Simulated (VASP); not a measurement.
# Ag in VASP: settings compared, part 2 of 2

VASP 6.6.1. The steps go on from the part before.

## Step 4: Single point, PBE+D4, collinear spin

Contents of INCAR:

```
SYSTEM = Ag
ALGO = Normal
EDIFF = 1E-6
ENCUT = 400
GGA = PE
GGA_COMPAT = .False.
ISIF = 2
ISMEAR = 0
ISPIN = 2
IVDW = 13
LASPH = .True.
LCHARG = .False.
LMAXMIX = 4
LORBIT = 11
LREAL = .False.
LWAVE = .False.
MAGMOM = 0.5
NBANDS = 16
NELM = 200
NELMDL = -8
PREC = Accurate
SIGMA = 0.005
```

Contents of KPOINTS:

```
k-points
0
Gamma
  1 1 1
  0 0 0
```

Contents of POSCAR:

```
Ag
1.0
   10.5000000000      0.0000000000      0.0000000000
    0.0000000000     11.0000000000      0.0000000000
    0.0000000000      0.0000000000     11.5000000000
Ag
1
Direct
    0.5000000000      0.5045454500      0.5000000000
```

Potentials or basis: VASP PAW PBE potentials, release 64 (Ag).

Launch:

```sh
$ cat potpaw_PBE.64/Ag/POTCAR > POTCAR
$ mpirun -np 1 vasp_gam > vasp.out
```

OUTCAR:

```text
SYSTEM = Ag
   EDIFF = 1E-6
   ENCUT = 400
   GGA = PE
   ISIF = 2
   ISMEAR = 0
   ISPIN = 2
   IVDW = 13
   LASPH = .True.
   LORBIT = 11
   LREAL = .False.
   NELM = 200
   NELMDL = -8
   PREC = Accurate

 ion  position               nearest neighbor table
   1  0.500  0.505  0.500-

  LATTYP: Found a simple orthorhombic cell.
 ALAT       =    10.5000000000
 B/A-ratio  =     1.0476190476
 C/A-ratio  =     1.0952380952

  Lattice vectors:

 A1 = (  10.5000000000,   0.0000000000,   0.0000000000)
 A2 = (   0.0000000000,  11.0000000000,   0.0000000000)
 A3 = (   0.0000000000,   0.0000000000,  11.5000000000)

Analysis of symmetry for initial positions (statically):
=====================================================================
 Subroutine PRICEL returns:
 Original cell was already a primitive cell.

 Routine SETGRP: Setting up the symmetry group for a
 simple orthorhombic supercell.

 Subroutine GETGRP returns: Found  8 space group operations
 (whereof  4 operations were pure point group operations)
 out of a pool of  8 trial point group operations.
[... 169 lines left out ...]
      4      -7.3345      1.00000
      5      -7.3345      1.00000
      6      -4.5642      1.00000
[... 8 lines left out ...]
     15       1.4140      0.00000
     16       1.4501      0.00000
 Fermi energy:        -4.5358861454

 spin component 2

 k-point     1 :       0.0000    0.0000    0.0000
  band No.  band energies     occupation
      1      -7.1284      1.00000
      2      -7.1284      1.00000
      3      -7.1284      1.00000
      4      -7.1284      1.00000
      5      -7.1284      1.00000
      6      -3.7911      0.00000
[... 8 lines left out ...]
     15       1.7314      0.00000
     16       1.7939      0.00000

------------------------ aborting loop because EDIFF is reached ----------------------------------------

  DFT-D4 for vdW energy calculation

  Edisp (eV):   -0.00072

  FORCE on cell =-STRESS in cart. coord.  units (eV):
  Direction    XX          YY          ZZ          XY          YZ          ZX
  --------------------------------------------------------------------------------------
  -------------------------------------------------------------------------------------
  Total      -0.06655    -0.06280    -0.05986     0.00000     0.00000     0.00000
  in kB      -0.08028    -0.07575    -0.07220     0.00000     0.00000     0.00000
  external pressure =       -0.08 kB  Pullay stress =        0.00 kB

 VOLUME and BASIS-vectors are now :
 -----------------------------------------------------------------------------
  energy-cutoff  :      400.00
  volume of cell :     1328.25
      direct lattice vectors                 reciprocal lattice vectors
    10.500000000  0.000000000  0.000000000     0.095238095  0.000000000  0.000000000
     0.000000000 11.000000000  0.000000000     0.000000000  0.090909091  0.000000000
     0.000000000  0.000000000 11.500000000     0.000000000  0.000000000  0.086956522

 POSITION                                       TOTAL-FORCE (eV/Angst)
 -----------------------------------------------------------------------------------
      5.25000      5.55000      5.75000         0.000000      0.000000      0.000000
 -----------------------------------------------------------------------------------
    total drift:                                0.000000      0.000026     -0.000001

  FREE ENERGIE OF THE ION-ELECTRON SYSTEM (eV)
  ---------------------------------------------------
  free  energy   TOTEN  =        -0.2001274837 eV

  energy  without entropy=       -0.2001274837  energy(sigma->0) =       -0.20012748

 total charge

# of ion       s       p       d       tot
------------------------------------------
    1        0.366   0.000   9.339   9.705

 magnetization (x)

# of ion       s       p       d       tot
------------------------------------------
    1        0.366  -0.000  -0.023   0.344
```

OSZICAR:

```text
N       E                     dE             d eps       ncg     rms          rms(c)
DAV:   1     0.793249499954E+02    0.79325E+02   -0.15208E+03    64   0.276E+02
DAV:   2     0.103609332801E+02   -0.68964E+02   -0.63135E+02   112   0.466E+01
[... 19 lines left out ...]
DAV:  22    -0.199390220299E+00   -0.21284E-04   -0.18905E-07    64   0.116E-03    0.276E-04
DAV:  23    -0.199399439018E+00   -0.92187E-05   -0.14019E-07    64   0.826E-04    0.231E-04
DAV:  24    -0.199402925638E+00   -0.34866E-05   -0.42901E-08    64   0.525E-04    0.149E-04
DAV:  25    -0.199406703459E+00   -0.37778E-05   -0.85876E-08    64   0.665E-04    0.144E-04
DAV:  26    -0.199407731617E+00   -0.10282E-05   -0.27769E-08    64   0.330E-04    0.117E-04
DAV:  27    -0.199408121200E+00   -0.38958E-06   -0.15201E-08    64   0.240E-04
   1 F= -.20012748E+00 E0= -.20012748E+00  d E =-.152656E-16  mag=     1.0000
```

stdout:

```text
POSCAR found type information on POSCAR Ag
 POSCAR found :  1 types and       1 ions
 scaLAPACK will be used
 LDA part: xc-table for (Slater+PW92), standard interpolation
 POSCAR, INCAR and KPOINTS ok, starting setup
 FFT: planning ... GRIDC
 FFT: planning ... GRID_SOFT
 FFT: planning ... GRID
 WAVECAR not read
 entering main loop
```

Run time: 2.9 min. Hardware: 1 thread of Intel Xeon 8481C, shared host; peak memory 1 GiB.

What came out:

```
Free energy                                           : -0.2001 eV
Gap between the frontier levels                       : 0.77 eV
Net moment                                            : 1.00 μB per cell
Site moments                                          : Ag +0.34 μB
Valence electrons inside the program's atomic spheres : Ag 9.71
Dispersion energy per atom                            : -0.001 eV
```

Levels at points of the mesh, in eV from the valence-band top:
Spin up:
| k point | band 4 | band 5 | band 6 | band 7 | band 8 | band 9 |
| --- | --- | --- | --- | --- | --- | --- |
| (0.00, 0.00, 0.00) | -2.77 | -2.77 | 0.00 | 3.79 | 3.80 | 3.82 |
Spin down:
| k point | band 1 | band 2 | band 3 | band 4 | band 5 | band 6 | band 7 | band 8 | band 9 | band 10 |
| --- | --- | --- | --- | --- | --- | --- | --- | --- | --- | --- |
| (0.00, 0.00, 0.00) | -2.56 | -2.56 | -2.56 | -2.56 | -2.56 | 0.77 | 4.53 | 4.55 | 4.58 | 4.77 |

## Step 5: Single point, r2SCAN, collinear spin

POSCAR is that of step 4.

Contents of INCAR.step1:

```
SYSTEM = Ag
ALGO     = Normal         ! electronic algorithm
EDIFF    = 1E-5           ! SCF threshold, eV
ENCUT    = 440            ! plane-wave cutoff, eV
GGA      = PE             ! functional
GGA_COMPAT= .FALSE.      
ISMEAR   = 0              ! smearing method
ISPIN    = 2              ! spin polarisation
LASPH    = .TRUE.         ! aspherical terms in the spheres
LCHARG   = .FALSE.        ! write CHGCAR
LMAXMIX  = 4              ! l up to which the mixer works
LREAL    = .FALSE.        ! projectors in reciprocal space
LWAVE    = .TRUE.         ! write WAVECAR
MAGMOM   = 0.5            ! initial moments
NBANDS   = 16             ! bands
NELM     = 200            ! most SCF steps
NELMDL   = -8           
PREC     = Accurate       ! precision mode
SIGMA    = 0.005          ! smearing width, eV
```

Contents of INCAR.step2:

```
SYSTEM = Ag
ALGO     = Normal         ! electronic algorithm
EDIFF    = 1E-6           ! SCF threshold, eV
ENCUT    = 440            ! plane-wave cutoff, eV
GGA_COMPAT= .FALSE.      
ISIF     = 2              ! what is computed and relaxed
ISMEAR   = 0              ! smearing method
ISPIN    = 2              ! spin polarisation
ISTART   = 1            
LASPH    = .TRUE.         ! aspherical terms in the spheres
LCHARG   = .FALSE.        ! write CHGCAR
LMAXMIX  = 4              ! l up to which the mixer works
LMIXTAU  = .TRUE.       
LORBIT   = 11             ! projections on sites
LREAL    = .FALSE.        ! projectors in reciprocal space
LWAVE    = .FALSE.        ! write WAVECAR
MAGMOM   = 0.5            ! initial moments
METAGGA  = R2SCAN         ! meta-GGA
NBANDS   = 16             ! bands
NELM     = 200            ! most SCF steps
PREC     = Accurate       ! precision mode
SIGMA    = 0.005          ! smearing width, eV
```

Contents of KPOINTS:

```
k-points
0
G
  1 1 1
  0 0 0
```

Potentials or basis: VASP PAW PBE potentials, release 64 (Ag).

Launch:

```sh
$ cat potpaw_PBE.64/Ag/POTCAR > POTCAR
$ cp INCAR.step1 INCAR
$ mpirun -np 1 vasp_gam > vasp.out
$ cp INCAR.step2 INCAR
$ mpirun -np 1 vasp_gam > vasp.out
```

OUTCAR:

```text
SYSTEM = Ag
   EDIFF = 1E-6
   ENCUT = 440
   ISIF = 2
   ISMEAR = 0
   ISPIN = 2
   ISTART = 1
   LASPH = .TRUE.
   LORBIT = 11
   LREAL = .FALSE.
   METAGGA = R2SCAN
   NELM = 200
   PREC = Accurate

 ion  position               nearest neighbor table
   1  0.500  0.505  0.500-

  LATTYP: Found a simple orthorhombic cell.
 ALAT       =    10.5000000000
[... 228 lines left out ...]
  Direction    XX          YY          ZZ          XY          YZ          ZX
  --------------------------------------------------------------------------------------
  -------------------------------------------------------------------------------------
  Total       -0.0146264     -0.0130260     -0.0114484      0.0000000      0.0000000      0.0000000
  in kB       -0.0176428     -0.0157123     -0.0138094      0.0000000      0.0000000      0.0000000
  external PRESSURE =      -0.0157215 kB  Pullay stress =       0.0000000 kB

 VOLUME and BASIS-vectors are now :
 -----------------------------------------------------------------------------
  energy-cutoff  :      440.00
  volume of cell :     1328.25
      direct lattice vectors                 reciprocal lattice vectors
    10.500000000  0.000000000  0.000000000     0.095238095  0.000000000  0.000000000
     0.000000000 11.000000000  0.000000000     0.000000000  0.090909091  0.000000000
     0.000000000  0.000000000 11.500000000     0.000000000  0.000000000  0.086956522

 POSITION                                       TOTAL-FORCE (eV/Angst)
 -----------------------------------------------------------------------------------
      5.25000      5.55000      5.75000         0.000000      0.000000      0.000000
 -----------------------------------------------------------------------------------
    total drift:                                0.000000      0.000022     -0.000000

  FREE ENERGIE OF THE ION-ELECTRON SYSTEM (eV)
  ---------------------------------------------------
  free  energy   TOTEN  =       -18.4801787649 eV

  energy  without entropy=      -18.4801787649  energy(sigma->0) =      -18.48017876

 total charge

# of ion       s       p       d       tot
------------------------------------------
    1        0.379   0.000   9.349   9.728

 magnetization (x)

# of ion       s       p       d       tot
------------------------------------------
    1        0.379  -0.000  -0.040   0.339
```

OUTCAR.step1:

```text
SYSTEM = Ag
   EDIFF = 1E-5
   ENCUT = 440
   GGA = PE
   ISMEAR = 0
   ISPIN = 2
   LASPH = .TRUE.
[... 254 lines left out ...]
 POSITION                                       TOTAL-FORCE (eV/Angst)
 -----------------------------------------------------------------------------------
      5.25000      5.55000      5.75000         0.000000     -0.000000      0.000000
 -----------------------------------------------------------------------------------
    total drift:                                0.000000      0.000066     -0.000001

  FREE ENERGIE OF THE ION-ELECTRON SYSTEM (eV)
  ---------------------------------------------------
  free  energy   TOTEN  =        -0.2001391152 eV

  energy  without entropy=       -0.2001391152  energy(sigma->0) =       -0.20013912
```

Wall time 10 min (1 thread of Intel Xeon (Emerald Rapids), shared host); peak memory 1.4 GiB.

Results:

* Free energy: -18.4802 eV
* Gap between the frontier levels: 1.47 eV
* Net moment: 1.00 μB per cell
* Site moments: Ag +0.34 μB
* Valence electrons inside the program's atomic spheres: Ag 9.73

Levels at points of the mesh, in eV from the valence-band top:
Spin up:
```
           k point  band 4  band 5  band 6  band 7  band 8  band 9
(0.00, 0.00, 0.00)   -2.71   -2.71    0.00    4.32    4.33    4.35
```
Spin down:
| k point | band 2 | band 3 | band 4 | band 5 | band 6 | band 7 | band 8 | band 9 |
| --- | --- | --- | --- | --- | --- | --- | --- | --- |
| (0.00, 0.00, 0.00) | -2.49 | -2.49 | -2.49 | -2.49 | 1.47 | 4.98 | 5.04 | 5.08 |

Caveat: the PAW data sets were made with another functional, which shifts forces and pressure a little.

## Step 6: The runs side by side

| level | cutoff (eV) | gap on the mesh (eV) | moment (μB) |
| --- | --- | --- | --- |
| RPBE | 400 | 0.73 | 1.00 |
| PBEsol | 400 | 0.87 | 1.00 |
| PBE+D4 | 400 | 0.77 | 1.00 |
| r2SCAN | 440 | 1.47 | 1.00 |

Alike in all rows: task single point; potentials or basis VASP PAW PBE potentials, release 64 (Ag); spin collinear; cell as given; k mesh 1 × 1 × 1; smearing gaussian 0.005 eV.

On the cell as given the gap runs from 0.73 eV (RPBE) to 1.47 eV (r2SCAN).

Caveats: the PAW data sets were made with another functional, which shifts forces and pressure a little (at least some runs).

Absolute energies hang on the potentials; compare differences alone.
